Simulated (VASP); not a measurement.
# RbBr (P4/mmm) in VASP: a series of runs

The runs below take RbBr through single point, with r2SCAN.

All numbers are computed with VASP 6.6.1; they aren't measurements. Logs are shortened: lines on timing, memory, paths and dates and some standing lists are left out, and cuts for length are marked.

**1. The cell of the first run**

It takes space group P4/mmm (No. 123, tetragonal). The conventional cell has a = 4.111 Å, b = 4.111 Å, c = 4.188 Å, α = 90.00°, β = 90.00°, γ = 90.00°. Within 4.7 Å of Rb (site symmetry 4/mmm) lie 8 Br at 3.58 Å and 6 Rb at 4.11 to 4.19 Å. Br (site symmetry 4/mmm) has 8 Rb at 3.58 Å and 6 Br at 4.11 to 4.19 Å within 4.7 Å.

**2. Single point, r2SCAN (uniaxial strain along c: +1.5 %)**

Input file POSCAR:

```
RbBr
1.0
    4.1106045101      0.0000000000      0.0000000000
    0.0000000000      4.1106045101      0.0000000000
    0.0000000000      0.0000000000      4.1879684595
Rb Br
1 1
Direct
    0.0000000000      0.0000000000      0.0000000000
    0.5000000000      0.5000000000      0.5000000000
```

Input file INCAR.step1:

```
PREC = Accurate
ENCUT = 520
ISMEAR = 0
SIGMA = 0.02
LREAL = F
LASPH = T
NELM = 100
NBANDS = 15
GGA = PE
ALGO = Normal
EDIFF = 1E-4
LWAVE = T
LCHARG = F
```

Input file INCAR.step2:

```
PREC = Accurate
ENCUT = 520
EDIFF = 1E-6
ISMEAR = 0
SIGMA = 0.02
LREAL = F
LASPH = T
NELM = 100
ALGO = Normal
ISIF = 2
LWAVE = F
LCHARG = T
METAGGA = R2SCAN
LMIXTAU = T
LELF = T
LVHAR = T
NBANDS = 15
ISTART = 1
```

Input file KPOINTS:

```
regular mesh
0
Gamma
  6 6 6
```

Potentials or basis: VASP PAW PBE potentials, release 64 (Rb_sv, Br).

Started as:

```console
> cat potpaw_PBE.64/Rb_sv/POTCAR potpaw_PBE.64/Br/POTCAR > POTCAR
> cp INCAR.step1 INCAR
> mpirun -np 1 vasp_std > vasp.out
> cp INCAR.step2 INCAR
> mpirun -np 1 vasp_std > vasp.out
```

OUTCAR:

```text
PREC = Accurate
   ENCUT = 520
   EDIFF = 1E-6
   ISMEAR = 0
   LREAL = F
   LASPH = T
   NELM = 100
   ISIF = 2
   METAGGA = R2SCAN
   ISTART = 1

 ion  position               nearest neighbor table
   1  0.000  0.000  0.000-   2 3.58   2 3.58   2 3.58   2 3.58   2 3.58   2 3.58   2 3.58   2 3.58

   2  0.500  0.500  0.500-   1 3.58   1 3.58   1 3.58   1 3.58   1 3.58   1 3.58   1 3.58   1 3.58

  LATTYP: Found a simple tetragonal cell.
 ALAT       =     4.1106045101
 C/A-ratio  =     1.0188205772

  Lattice vectors:

 A1 = (   4.1106045101,   0.0000000000,   0.0000000000)
 A2 = (   0.0000000000,   4.1106045101,   0.0000000000)
 A3 = (   0.0000000000,   0.0000000000,   4.1879684595)

Analysis of symmetry for initial positions (statically):
=====================================================================
 Subroutine PRICEL returns:
 Original cell was already a primitive cell.

 Routine SETGRP: Setting up the symmetry group for a
 simple tetragonal supercell.

 Subroutine GETGRP returns: Found 16 space group operations
 (whereof 16 operations were pure point group operations)
 out of a pool of 16 trial point group operations.

The static configuration has the point symmetry D_4h.

Analysis of symmetry for dynamics (positions and initial velocities):
=====================================================================
 Subroutine PRICEL returns:
 Original cell was already a primitive cell.

 Routine SETGRP: Setting up the symmetry group for a
 simple tetragonal supercell.

 Subroutine GETGRP returns: Found 16 space group operations
 (whereof 16 operations were pure point group operations)
 out of a pool of 16 trial point group operations.

The dynamic configuration has the point symmetry D_4h.

 Subroutine INISYM returns: Found 16 space group operations
 (whereof 16 operations are pure point group operations),
 and found     1 'primitive' translations

----------------------------------------------------------------------------------------

                                     Primitive cell

  volume of cell :      70.7644

  direct lattice vectors                    reciprocal lattice vectors
     4.110604510  0.000000000  0.000000000     0.243273221  0.000000000  0.000000000
     0.000000000  4.110604510  0.000000000     0.000000000  0.243273221  0.000000000
     0.000000000  0.000000000  4.187968460     0.000000000  0.000000000  0.238779258

  length of vectors
[... 92 lines left out ...]
   PSTRESS=    0.0 pullay stress
   NELECT =      16.0000    total number of electrons
   NUPDOWN=      -1.0000    fix difference up-down
   EMIN   =  10.00;   EMAX   =-10.00  energy-range for DOS
   EFERMI =   0.00;   METHOD = LEGACY
   ISMEAR =     0;   SIGMA  =   0.02  broadening in eV -4-tet -1-fermi 0-gaus
   EFERMI_NEDOS =   21; number of points for ismear=-14 and -15
   IALGO  =     38    algorithm
   IMIX   =      4    mixing-type and parameters
     AMIX     =   0.40;   BMIX     =  1.00
     AMIX_MAG =   1.60;   BMIX_MAG =  1.00
  volume/ion in A,a.u.               =      35.38       238.77
  Fermi-wavevector in a.u.,A,eV,Ry     =   0.997340  1.884699 13.533539  0.994687
  Thomas-Fermi vector in A             =   2.129490
   LORBIT       =      0    0 simple, 1 ext, 2 COOP (PROOUT), +10 PAW based schemes
   METAGGA = R2SCAN    functional components
   LHFCALC =     F    Hartree Fock is set to
   AEXX    =    0.0000 exact exchange contribution
   IVDW    =     0    specifies the selected vdW correction
   LEPSILON=     F    determine dielectric tensor
   LRPA    =     F    only Hartree local field effects (RPA)
 non-spin polarized calculation
 Gauss-broadening in eV      SIGMA  =   0.02
  energy-cutoff  :      520.00
  volume of cell :       70.76
 maximum number of plane-waves:      1928
 NGX is ok and might be reduce to    32

 number of electron      16.0000001 magnetization

 Free energy of the ion-electron system (eV)
  ---------------------------------------------------
  ext. energy  EPLUGINS =         0.00000000
  ---------------------------------------------------
  free energy    TOTEN  =       -31.10877229 eV

  energy without entropy =      -31.10877229  energy(sigma->0) =      -31.10877229

 E-fermi :  -0.9193     XC(G=0):  -8.2925

 val. band max:       -1.0563855837   @ k =   0.5000   0.0000   0.5000
 cond. band min:       3.7146099417   @ k =   0.0000   0.0000   0.0000
 fundamental gap:      4.7709955255
 Fermi energy:        -0.9193346945

 k-point     1 :       0.0000    0.0000    0.0000
  band No.  band energies     occupation
      1     -26.9859      2.00000
      2     -14.1293      2.00000
      3     -10.4324      2.00000
      4     -10.4198      2.00000
      5     -10.4198      2.00000
      6      -1.3014      2.00000
      7      -1.2065      2.00000
      8      -1.2065      2.00000
      9       3.7146      0.00000
     10       5.0044      0.00000
     11       5.0776      0.00000
     12       9.5659      0.00000
     13       9.5659      0.00000
     14       9.7231      0.00000
[... 401 lines left out ...]
      2     -13.9856      2.00000
      3     -10.6929      2.00000
      4     -10.6220      2.00000
      5     -10.3521      2.00000
      6      -2.3204      2.00000
      7      -1.9568      2.00000
      8      -1.1095      2.00000
      9       5.2324      0.00000
     10       6.1032      0.00000
     11       7.9730      0.00000
     12       8.0157      0.00000
     13       8.7737      0.00000
     14       9.7822      0.00000
     15      11.2740      0.00000

 [... further k-points ...]

------------------------ aborting loop because EDIFF is reached ----------------------------------------

  FORCE on cell =-STRESS in cart. coord.  units (eV):
  Direction    XX          YY          ZZ          XY          YZ          ZX
  --------------------------------------------------------------------------------------
  -------------------------------------------------------------------------------------
  Total        0.0492459      0.0492459     -0.2010451      0.0000000      0.0000000     -0.0000000
  in kB        1.1149763      1.1149763     -4.5518640      0.0000000      0.0000000     -0.0000000
  external PRESSURE =      -0.7739705 kB  Pullay stress =       0.0000000 kB

 VOLUME and BASIS-vectors are now :
 -----------------------------------------------------------------------------
  energy-cutoff  :      520.00
  volume of cell :       70.76
      direct lattice vectors                 reciprocal lattice vectors
     4.110604510  0.000000000  0.000000000     0.243273221  0.000000000  0.000000000
     0.000000000  4.110604510  0.000000000     0.000000000  0.243273221  0.000000000
     0.000000000  0.000000000  4.187968460     0.000000000  0.000000000  0.238779258

 POSITION                                       TOTAL-FORCE (eV/Angst)
 -----------------------------------------------------------------------------------
      0.00000      0.00000      0.00000         0.000000      0.000000      0.000000
      2.05530      2.05530      2.09398         0.000000      0.000000      0.000000
 -----------------------------------------------------------------------------------
    total drift:                                0.000000      0.000000     -0.000000

  FREE ENERGIE OF THE ION-ELECTRON SYSTEM (eV)
  ---------------------------------------------------
  free  energy   TOTEN  =       -31.1087722935 eV

  energy  without entropy=      -31.1087722935  energy(sigma->0) =      -31.10877229
```

OUTCAR.step1:

```text
PREC = Accurate
   ENCUT = 520
   ISMEAR = 0
   LREAL = F
   LASPH = T
[... 655 lines left out ...]
 -----------------------------------------------------------------------------------
      0.00000      0.00000      0.00000         0.000000      0.000000      0.000000
      2.05530      2.05530      2.09398         0.000000      0.000000      0.000000
 -----------------------------------------------------------------------------------
    total drift:                                0.000000      0.000000     -0.000000

  FREE ENERGIE OF THE ION-ELECTRON SYSTEM (eV)
  ---------------------------------------------------
  free  energy   TOTEN  =        -5.9967578863 eV

  energy  without entropy=       -5.9967578863  energy(sigma->0) =       -5.99675789
```

OSZICAR.step1:

```text
N       E                     dE             d eps       ncg     rms          rms(c)
DAV:   1     0.789246815484E+02    0.78925E+02   -0.68478E+03  1200   0.928E+02
DAV:   2    -0.108438102376E+01   -0.80009E+02   -0.75089E+02  1692   0.167E+02
DAV:   3    -0.609120251651E+01   -0.50068E+01   -0.49878E+01  1540   0.425E+01
DAV:   4    -0.623214533069E+01   -0.14094E+00   -0.14091E+00  1800   0.627E+00
DAV:   5    -0.623342406026E+01   -0.12787E-02   -0.12787E-02  1605   0.574E-01    0.258E+00
DAV:   6    -0.602764261760E+01    0.20578E+00   -0.18135E-01  1501   0.230E+00    0.173E+00
DAV:   7    -0.599373461976E+01    0.33908E-01   -0.10365E-01  1529   0.182E+00    0.897E-01
DAV:   8    -0.599677040242E+01   -0.30358E-02   -0.13475E-02  1377   0.703E-01    0.146E-01
DAV:   9    -0.599662194300E+01    0.14846E-03   -0.56803E-04  1669   0.131E-01    0.626E-02
DAV:  10    -0.599675777094E+01   -0.13583E-03   -0.25365E-04  1269   0.104E-01    0.125E-02
DAV:  11    -0.599675788627E+01   -0.11534E-06   -0.78849E-06   901   0.194E-02
   1 F= -.59967579E+01 E0= -.59967579E+01  d E =-.574122E-33
```

Run time: 47 s. Hardware: 1 thread of Intel Xeon 6975P-C (Granite Rapids), shared host; peak memory 0.2 GiB.

What came out:

```
Free energy            : -31.1088 eV
Pressure               : -0.1 GPa
Band gap on the k mesh : 4.77 eV (least direct gap 4.92 eV)
```

Stress tensor (GPa, compression positive):
```
 0.11  0.00  0.00
 0.00  0.11  0.00
 0.00  0.00 -0.46
```

Levels at points of the mesh, in eV from the valence-band top:
```
           k point  band 4  band 5  band 6  band 7  band 8  band 9  band 10  band 11  band 12  band 13
(0.00, 0.00, 0.00)   -9.36   -9.36   -0.24   -0.15   -0.15    4.77     6.06     6.13    10.62    10.62
(0.50, 0.00, 0.00)   -9.33   -9.32   -1.72   -0.32   -0.20    7.43     7.75     8.34     9.32    10.54
(0.50, 0.50, 0.00)   -9.68   -9.29   -1.09   -1.09   -0.08    5.93     6.77     8.52     8.52    11.56
(0.00, 0.00, 0.50)   -9.32   -9.32   -1.71   -0.22   -0.22    7.39     7.73     8.21     9.36    10.69
(0.50, 0.00, 0.50)   -9.64   -9.29   -1.11   -1.06    0.00    5.88     6.93     8.67     8.73    11.47
(0.50, 0.50, 0.50)   -9.60   -9.56   -1.36   -1.36   -1.33    8.76     8.85     8.85     9.96    10.15
```

Caveat: the cell differs from its parent crystal (uniaxial strain along c: +1.5 %); the PAW data sets were made with another functional, which shifts forces and pressure a little.

**3. Single point, r2SCAN (uniaxial strain along c: +1.5 %, then relaxed in part)**

Input file POSCAR:

```
RbBr
1.0
    4.1188691856      0.0000000000      0.0000000000
    0.0000000000      4.1188691856      0.0000000000
    0.0000000000      0.0000000000      4.1879684595
Rb Br
1 1
Direct
    0.0000000000      0.0000000000      0.0000000000
    0.5000000000      0.5000000000      0.5000000000
```

Input file INCAR.step1:

```
PREC = Accurate
ENCUT = 520
ISMEAR = 0
SIGMA = 0.02
LREAL = False
LASPH = True
NELM = 60
NBANDS = 15
GGA = PE
ALGO = Normal
EDIFF = 1E-4
LWAVE = True
LCHARG = False
```

Input file INCAR.step2:

```
PREC = Accurate
ENCUT = 520
EDIFF = 1E-6
ISMEAR = 0
SIGMA = 0.02
LREAL = False
LASPH = True
NELM = 60
ALGO = Normal
ISIF = 2
LWAVE = False
LCHARG = False
METAGGA = R2SCAN
LMIXTAU = True
NBANDS = 15
ISTART = 1
```

KPOINTS is that of step 2.

Potentials or basis: VASP PAW PBE potentials, release 64 (Rb_sv, Br).

Started as:

```console
> cat potpaw_PBE.64/Rb_sv/POTCAR potpaw_PBE.64/Br/POTCAR > POTCAR
> cp INCAR.step1 INCAR
> mpirun -np 1 vasp_std > vasp.out
> cp INCAR.step2 INCAR
> mpirun -np 1 vasp_std > vasp.out
```

Run time: 45 s. Hardware: 1 thread of Intel Xeon 6975P-C (Granite Rapids), shared host; peak memory 0.2 GiB.

Results (log left out):

```
Free energy            : -31.1089 eV
Pressure               : -0.1 GPa
Band gap on the k mesh : 4.76 eV (least direct gap 4.91 eV)
```

Stress tensor (GPa, compression positive):
```
 0.02  0.00  0.00
 0.00  0.02  0.00
 0.00  0.00 -0.48
```

Levels at points of the mesh, in eV from the valence-band top:
| k point | band 6 | band 7 | band 8 | band 9 | band 10 | band 11 |
| --- | --- | --- | --- | --- | --- | --- |
| (0.00, 0.00, 0.00) | -0.23 | -0.15 | -0.15 | 4.76 | 6.07 | 6.14 |
| (0.50, 0.00, 0.00) | -1.70 | -0.30 | -0.20 | 7.44 | 7.73 | 8.32 |
| (0.50, 0.50, 0.00) | -1.08 | -1.08 | -0.07 | 5.92 | 6.78 | 8.53 |
| (0.00, 0.00, 0.50) | -1.69 | -0.22 | -0.22 | 7.40 | 7.71 | 8.20 |
| (0.50, 0.00, 0.50) | -1.10 | -1.06 | 0.00 | 5.89 | 6.92 | 8.66 |
| (0.50, 0.50, 0.50) | -1.35 | -1.35 | -1.32 | 8.76 | 8.84 | 8.84 |

Caveat: the cell differs from its parent crystal (uniaxial strain along c: +1.5 %, then relaxed in part); the PAW data sets were made with another functional, which shifts forces and pressure a little.
